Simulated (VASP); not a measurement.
# SiC (R3m) in VASP: notebook

Runs on SiC. Level: r2SCAN. Tasks: single point.

Program: VASP 6.6.1. These are calculated values, not measurements. Logs are shortened: lines on timing, memory, paths and dates and some standing lists are left out, and cuts for length are marked.

## 1. The cell of the first run

Symmetry: R3m, No. 160, trigonal system. The conventional cell has a = 6.161 Å, b = 6.161 Å, c = 7.545 Å, α = 90.00°, β = 90.00°, γ = 120.00°. Si (site symmetry 3m) has 4 C at 1.85 to 2.01 Å within 2.5 Å. Within 2.5 Å of Si (site symmetry m) lie 4 C at 1.89 Å. Within 2.5 Å of C (site symmetry 3m) lie 4 Si at 1.89 to 2.01 Å. C (site symmetry m) has 4 Si at 1.85 to 1.89 Å within 2.5 Å.

## 2. Single point, r2SCAN (atom 1 (Si) moved -0.120 Å towards its neighbour atom 5 (C) at 1.886 Å)

Input file POSCAR:

```
SiC
1.0
    4.3562899640      0.0000000000      0.0000000000
    0.0000000000     -4.3562899640      0.0000000000
    0.0000000000      0.0000000000     -4.3562899640
Si C
4 4
Direct
    0.0159039074      0.0159039074      0.0159039074
    0.5000000000      0.5000000000      0.0000000000
    0.5000000000      0.0000000000      0.5000000000
    0.0000000000      0.5000000000      0.5000000000
    0.7500000000      0.7500000000      0.7500000000
    0.2500000000      0.2500000000      0.7500000000
    0.2500000000      0.7500000000      0.2500000000
    0.7500000000      0.2500000000      0.2500000000
```

Input file INCAR.step1:

```
SYSTEM = SiC
  ALGO = Normal
  EDIFF = 1E-4
  ENCUT = 520
  GGA = PE
  ISMEAR = 0
  LASPH = .True.
  LCHARG = .False.
  LREAL = .False.
  LWAVE = .True.
  NBANDS = 26
  NELM = 60
  PREC = Accurate
  SIGMA = 0.05
```

Input file INCAR.step2:

```
SYSTEM = SiC
  ALGO = Normal
  EDIFF = 1E-6
  ENCUT = 520
  ISIF = 2
  ISMEAR = 0
  ISTART = 1
  LASPH = .True.
  LCHARG = .False.
  LMIXTAU = .True.
  LREAL = .False.
  LWAVE = .False.
  METAGGA = R2SCAN
  NBANDS = 26
  NELM = 60
  PREC = Accurate
  SIGMA = 0.05
```

Input file KPOINTS:

```
k-points
0
Gamma
  6 6 6
  0 0 0
```

Potentials or basis: VASP PAW PBE potentials, release 64 (Si, C).

Command:

```console
$ cat potpaw_PBE.64/Si/POTCAR potpaw_PBE.64/C/POTCAR > POTCAR
$ cp INCAR.step1 INCAR
$ mpirun -np 1 vasp_std > vasp.out
$ cp INCAR.step2 INCAR
$ mpirun -np 1 vasp_std > vasp.out
```

OUTCAR:

```text
SYSTEM = SiC
   EDIFF = 1E-6
   ENCUT = 520
   ISIF = 2
   ISMEAR = 0
   ISTART = 1
   LASPH = .True.
   LREAL = .False.
   METAGGA = R2SCAN
   NELM = 60
   PREC = Accurate

 ion  position               nearest neighbor table
   1  0.016  0.016  0.016-   6 1.85   7 1.85   8 1.85   5 2.01   3 2.98   4 2.98   2 2.98   3 3.08
                             4 3.08   2 3.08   4 3.08   2 3.08   3 3.08
   2  0.500  0.500  0.000-   5 1.89   6 1.89   7 1.89   8 1.89   1 2.98   3 3.08   4 3.08   3 3.08
                             4 3.08   3 3.08   3 3.08   4 3.08   4 3.08   1 3.08   1 3.08
   3  0.500  0.000  0.500-   5 1.89   6 1.89   7 1.89   8 1.89   1 2.98   2 3.08   4 3.08   2 3.08
                             2 3.08   4 3.08   2 3.08   4 3.08   4 3.08   1 3.08   1 3.08
   4  0.000  0.500  0.500-   5 1.89   6 1.89   7 1.89   8 1.89   1 2.98   2 3.08   3 3.08   2 3.08
                             3 3.08   2 3.08   3 3.08   2 3.08   3 3.08   1 3.08   1 3.08
   5  0.750  0.750  0.750-   2 1.89   3 1.89   4 1.89   1 2.01
   6  0.250  0.250  0.750-   1 1.85   2 1.89   3 1.89   4 1.89
   7  0.250  0.750  0.250-   1 1.85   2 1.89   3 1.89   4 1.89
   8  0.750  0.250  0.250-   1 1.85   2 1.89   3 1.89   4 1.89

  LATTYP: Found a simple cubic cell.
 ALAT       =     4.3562899640

  Lattice vectors:

 A1 = (   4.3562899640,   0.0000000000,   0.0000000000)
 A2 = (   0.0000000000,  -4.3562899640,   0.0000000000)
 A3 = (   0.0000000000,   0.0000000000,  -4.3562899640)

Analysis of symmetry for initial positions (statically):
=====================================================================
 Subroutine PRICEL returns:
 Original cell was already a primitive cell.

 Routine SETGRP: Setting up the symmetry group for a
 simple cubic supercell.

 Subroutine GETGRP returns: Found  6 space group operations
 (whereof  6 operations were pure point group operations)
 out of a pool of 48 trial point group operations.

The static configuration has the point symmetry C_3v.

Analysis of symmetry for dynamics (positions and initial velocities):
=====================================================================
 Subroutine PRICEL returns:
 Original cell was already a primitive cell.

 Routine SETGRP: Setting up the symmetry group for a
 simple cubic supercell.

 Subroutine GETGRP returns: Found  6 space group operations
 (whereof  6 operations were pure point group operations)
 out of a pool of 48 trial point group operations.

The dynamic configuration has the point symmetry C_3v.

 Subroutine INISYM returns: Found  6 space group operations
 (whereof  6 operations are pure point group operations),
 and found     1 'primitive' translations

----------------------------------------------------------------------------------------

                                     Primitive cell

  volume of cell :      82.6705

  direct lattice vectors                    reciprocal lattice vectors
     4.356289964  0.000000000  0.000000000     0.229553131  0.000000000  0.000000000
     0.000000000 -4.356289964  0.000000000     0.000000000 -0.229553131  0.000000000
     0.000000000  0.000000000 -4.356289964     0.000000000  0.000000000 -0.229553131

  length of vectors
     4.356289964  4.356289964  4.356289964     0.229553131  0.229553131  0.229553131

  position of ions in fractional coordinates (direct lattice)
     0.015903907  0.015903907  0.015903907
     0.500000000  0.500000000  0.000000000
     0.500000000  0.000000000  0.500000000
     0.000000000  0.500000000  0.500000000
     0.750000000  0.750000000  0.750000000
     0.250000000  0.250000000  0.750000000
     0.250000000  0.750000000  0.250000000
     0.750000000  0.250000000  0.250000000

  ion indices of the primitive-cell ions
   primitive index   ion index
                 1           1
                 2           2
                 3           3
                 4           4
                 5           5
                 6           6
                 7           7
                 8           8

----------------------------------------------------------------------------------------

 KPOINTS: k-points

Automatic generation of k-mesh.
 Grid dimensions read from file:
 generate k-points for:    6    6    6

 Generating k-lattice:

  Cartesian coordinates                     Fractional coordinates (reciprocal lattice)
     0.038258855  0.000000000  0.000000000     0.166666667  0.000000000  0.000000000
     0.000000000 -0.038258855  0.000000000     0.000000000  0.166666667  0.000000000
     0.000000000  0.000000000 -0.038258855     0.000000000  0.000000000  0.166666667

  Length of vectors
     0.038258855  0.038258855  0.038258855

  Shift w.r.t. Gamma in fractional coordinates (k-lattice)
     0.000000000  0.000000000  0.000000000

 Subroutine IBZKPT returns following result:
 ===========================================

 Found     32 irreducible k-points:

 Following reciprocal coordinates:
            Coordinates               Weight
  0.000000  0.000000  0.000000      1.000000
  0.166667  0.000000  0.000000      6.000000
  0.333333  0.000000  0.000000      6.000000
  0.500000  0.000000  0.000000      3.000000
  0.166667  0.166667  0.000000      6.000000
 -0.166667  0.166667  0.000000      6.000000
[... 16 lines left out ...]
 -0.166667  0.333333  0.333333      6.000000
  0.500000  0.333333  0.166667     12.000000
 [... further k-points ...]
   k-points           NKPTS =     32   k-points in BZ     NKDIM =     32   number of bands    NBANDS=     26
   number of dos      NEDOS =    301   number of ions     NIONS =      8
   total plane-waves  NPLWV =  32768
   dimension x,y,z NGX =    32 NGY =   32 NGZ =   32
   dimension x,y,z NGXF=    64 NGYF=   64 NGZF=   64
   ions per type =               4   4
   NGX,Y,Z   is equivalent  to a cutoff of  12.21, 12.21, 12.21 a.u.
   NGXF,Y,Z  is equivalent  to a cutoff of  24.42, 24.42, 24.42 a.u.
 SYSTEM =  SiC
   PREC   = accura    normal or accurate (medium, high low for compatibility)
   ISTART =      1    job   : 0-new  1-cont  2-samecut
   ICHARG =      0    charge: 1-file 2-atom 10-const
   ISPIN  =      1    spin polarized calculation?
   LNONCOLLINEAR =      F non collinear calculations
   LSORBIT =      F    spin-orbit coupling
   LASPH  =      T    aspherical Exc in radial PAW
   ENCUT  =  520.0 eV  38.22 Ry    6.18 a.u.   8.10  8.10  8.10*2*pi/ulx,y,z
   NELM   =     60;   NELMIN=  2; NELMDL=  0     # of ELM steps
   EDIFF  = 0.1E-05   stopping-criterion for ELM
   LREAL  =      F    real-space projection
   EDIFFG = 0.1E-04   stopping-criterion for IOM
   NSW    =      0    number of steps for IOM
   IBRION =     -1    ionic relax: 0-MD 1-quasi-New 2-CG
   NFREE  =      0    steps in history (QN), initial steepest desc. (CG)
   ISIF   =      2    stress and relaxation
   ISYM   =      2    0-nonsym 1-usesym 2-fastsym
   POTIM  = 0.5000    time-step for ionic-motion
   TEBEG  =    0.0;   TEEND  =   0.0 temperature during run
   PSTRESS=    0.0 pullay stress
   NELECT =      32.0000    total number of electrons
   NUPDOWN=      -1.0000    fix difference up-down
   EMIN   =  10.00;   EMAX   =-10.00  energy-range for DOS
   EFERMI =   0.00;   METHOD = LEGACY
   ISMEAR =     0;   SIGMA  =   0.05  broadening in eV -4-tet -1-fermi 0-gaus
   EFERMI_NEDOS =   21; number of points for ismear=-14 and -15
   IALGO  =     38    algorithm
   IMIX   =      4    mixing-type and parameters
     AMIX     =   0.40;   BMIX     =  1.00
     AMIX_MAG =   1.60;   BMIX_MAG =  1.00
  volume/ion in A,a.u.               =      10.33        69.74
  Fermi-wavevector in a.u.,A,eV,Ry     =   1.193094  2.254621 19.367534  1.423474
  Thomas-Fermi vector in A             =   2.329117
   LORBIT       =      0    0 simple, 1 ext, 2 COOP (PROOUT), +10 PAW based schemes
   METAGGA = R2SCAN    functional components
   LHFCALC =     F    Hartree Fock is set to
   AEXX    =    0.0000 exact exchange contribution
   IVDW    =     0    specifies the selected vdW correction
   LEPSILON=     F    determine dielectric tensor
   LRPA    =     F    only Hartree local field effects (RPA)
 non-spin polarized calculation
 Gauss-broadening in eV      SIGMA  =   0.05
  energy-cutoff  :      520.00
  volume of cell :       82.67
 maximum number of plane-waves:      2272
   NGX = 17   NGY = 17   NGZ = 17

 number of electron      32.0000007 magnetization

 Free energy of the ion-electron system (eV)
  ---------------------------------------------------
  ext. energy  EPLUGINS =         0.00000000
  ---------------------------------------------------
  free energy    TOTEN  =       -77.13656094 eV

  energy without entropy =      -77.13656094  energy(sigma->0) =      -77.13656094

 E-fermi :   8.4902     XC(G=0): -11.9397

 val. band max:        8.1987017337   @ k =   0.0000   0.0000   0.0000
 cond. band min:       9.3031657536   @ k =   0.0000   0.0000   0.0000
 fundamental gap:      1.1044640200
 Fermi energy:         8.4901538922

 k-point     1 :       0.0000    0.0000    0.0000
  band No.  band energies     occupation
      1      -8.2148      2.00000
      2      -3.2353      2.00000
      3      -3.2353      2.00000
      4      -2.8719      2.00000
      5      -0.0774      2.00000
      6      -0.0774      2.00000
[... 18 lines left out ...]
     25      15.9106      0.00000
     26      15.9106      0.00000

 k-point     2 :       0.1667    0.0000    0.0000
  band No.  band energies     occupation
      1      -8.0278      2.00000
      2      -3.9939      2.00000
      3      -3.1875      2.00000
      4      -2.9100      2.00000
      5       0.0717      2.00000
      6       0.0874      2.00000
[... 18 lines left out ...]
     25      16.3986      0.00000
[... 608 lines left out ...]
     25      17.5169      0.00000
     26      17.8736      0.00000

 k-point    24 :       0.5000    0.3333    0.1667
  band No.  band energies     occupation
      1      -5.8698      2.00000
      2      -5.6322      2.00000
      3      -4.2622      2.00000
      4      -3.9567      2.00000
      5       0.0859      2.00000
      6       0.3236      2.00000
[... 18 lines left out ...]
     25      17.4119      0.00000
     26      17.6113      0.00000

 [... further k-points ...]

------------------------ aborting loop because EDIFF is reached ----------------------------------------

  FORCE on cell =-STRESS in cart. coord.  units (eV):
  Direction    XX          YY          ZZ          XY          YZ          ZX
  --------------------------------------------------------------------------------------
  -------------------------------------------------------------------------------------
  Total        0.1271970      0.1271970      0.1271970      0.3527734     -0.3527734      0.3527734
  in kB        2.4651139      2.4651139      2.4651139      6.8368509     -6.8368509      6.8368509
  external PRESSURE =       2.4651139 kB  Pullay stress =       0.0000000 kB

 VOLUME and BASIS-vectors are now :
 -----------------------------------------------------------------------------
  energy-cutoff  :      520.00
  volume of cell :       82.67
      direct lattice vectors                 reciprocal lattice vectors
     4.356289964  0.000000000  0.000000000     0.229553131  0.000000000  0.000000000
     0.000000000 -4.356289964  0.000000000     0.000000000 -0.229553131  0.000000000
     0.000000000  0.000000000 -4.356289964     0.000000000  0.000000000 -0.229553131

 POSITION                                       TOTAL-FORCE (eV/Angst)
 -----------------------------------------------------------------------------------
      0.06928     -0.06928     -0.06928        -1.574761      1.574761      1.574761
      2.17814     -2.17814      0.00000         0.406200     -0.406200      0.337120
      2.17814      0.00000     -2.17814         0.406200      0.337120     -0.406200
      0.00000     -2.17814     -2.17814        -0.337120     -0.406200     -0.406200
      3.26722     -3.26722     -3.26722         0.467601     -0.467601     -0.467601
      1.08907     -1.08907     -3.26722         0.339785     -0.339785      0.047689
      1.08907     -3.26722     -1.08907         0.339785      0.047689     -0.339785
      3.26722     -1.08907     -1.08907        -0.047689     -0.339785     -0.339785
 -----------------------------------------------------------------------------------
    total drift:                               -0.000037      0.000037      0.000037

  FREE ENERGIE OF THE ION-ELECTRON SYSTEM (eV)
  ---------------------------------------------------
  free  energy   TOTEN  =       -77.1365609355 eV

  energy  without entropy=      -77.1365609355  energy(sigma->0) =      -77.13656094
```

Run time: 60 s. Hardware: 1 thread of Intel Xeon 6975P-C (Granite Rapids), shared host; peak memory 0.2 GiB.

What came out:

| Quantity | Value |
| --- | --- |
| Free energy | -77.1366 eV |
| Pressure | 0.2 GPa |
| Largest force | 2.728 eV/Å |
| Band gap on the k mesh | 1.10 eV |

Forces on the atoms (eV/Å):
```
Si  -1.575  1.575  1.575
Si   0.406 -0.406  0.337
Si   0.406  0.337 -0.406
Si  -0.337 -0.406 -0.406
C    0.468 -0.468 -0.468
C    0.340 -0.340  0.048
C    0.340  0.048 -0.340
C   -0.048 -0.340 -0.340
```

Caveat: the cell differs from its parent crystal (atom 1 (Si) moved -0.120 Å towards its neighbour atom 5 (C) at 1.886 Å); the PAW data sets were made with another functional, which shifts forces and pressure a little.

## 3. Single point, r2SCAN (atom 1 (Si) moved +0.080 Å towards its neighbour atom 5 (C) at 1.886 Å)

Edit POSCAR of step 2 so:

```diff
@@ -8,3 +8,3 @@
 Direct
-    0.0159039074      0.0159039074      0.0159039074
+   -0.0106026049     -0.0106026049     -0.0106026049
     0.5000000000      0.5000000000      0.0000000000
```

Input file INCAR.step1:

```
SYSTEM = SiC
PREC = Accurate
ENCUT = 520
ISMEAR = 0
SIGMA = 0.05
LREAL = .FALSE.
LASPH = .TRUE.
NELM = 80
NBANDS = 26
GGA = PE
ALGO = Normal
EDIFF = 1E-4
LWAVE = .TRUE.
LCHARG = .FALSE.
```

Input file INCAR.step2:

```
SYSTEM = SiC
PREC = Accurate
ENCUT = 520
EDIFF = 1E-6
ISMEAR = 0
SIGMA = 0.05
LREAL = .FALSE.
LASPH = .TRUE.
NELM = 80
ALGO = Normal
ISIF = 2
LWAVE = .FALSE.
LCHARG = .TRUE.
METAGGA = R2SCAN
LMIXTAU = .TRUE.
LELF = .TRUE.
LVHAR = .TRUE.
NBANDS = 26
ISTART = 1
```

Input file KPOINTS:

```
regular mesh
0
G
  6 6 6
  0 0 0
```

Potentials or basis: VASP PAW PBE potentials, release 64 (Si, C).

Command:

```console
$ cat potpaw_PBE.64/Si/POTCAR potpaw_PBE.64/C/POTCAR > POTCAR
$ cp INCAR.step1 INCAR
$ mpirun -np 1 vasp_std > vasp.out
$ cp INCAR.step2 INCAR
$ mpirun -np 1 vasp_std > vasp.out
```

Run time: 59 s. Hardware: 1 thread of Intel Xeon 6975P-C (Granite Rapids), shared host; peak memory 0.2 GiB.

Results (log left out):

* Free energy: -77.2180 eV
* Pressure: 0.1 GPa
* Largest force: 2.340 eV/Å
* Band gap on the k mesh: 1.54 eV

Forces in eV/Å, atoms in the order of the input:
```
Si   1.351 -1.351 -1.351
Si  -0.263  0.263 -0.225
Si  -0.263 -0.225  0.263
Si   0.225  0.263  0.263
C   -0.609  0.609  0.609
C   -0.223  0.223 -0.003
C   -0.223 -0.003  0.223
C    0.003  0.223  0.223
```

Stress tensor (GPa, compression positive):
```
 0.07 -0.87 -0.87
-0.87  0.07  0.87
-0.87  0.87  0.07
```

Levels at points of the mesh, in eV from the valence-band top:
```tsv
k point	band 14	band 15	band 16	band 17	band 18	band 19
(0.00, 0.00, 0.00)	-0.17	0.00	0.00	1.54	1.54	1.89
(0.50, 0.00, 0.00)	-2.17	-2.00	-1.92	4.41	4.52	5.58
(0.50, 0.50, 0.00)	-1.38	-1.28	-1.10	5.83	5.99	6.03
(0.50, 0.50, 0.50)	-1.13	-0.95	-0.95	5.86	5.94	5.94
```

Caveat: the cell differs from its parent crystal (atom 1 (Si) moved +0.080 Å towards its neighbour atom 5 (C) at 1.886 Å); the PAW data sets were made with another functional, which shifts forces and pressure a little. A k mesh can miss the band edges.
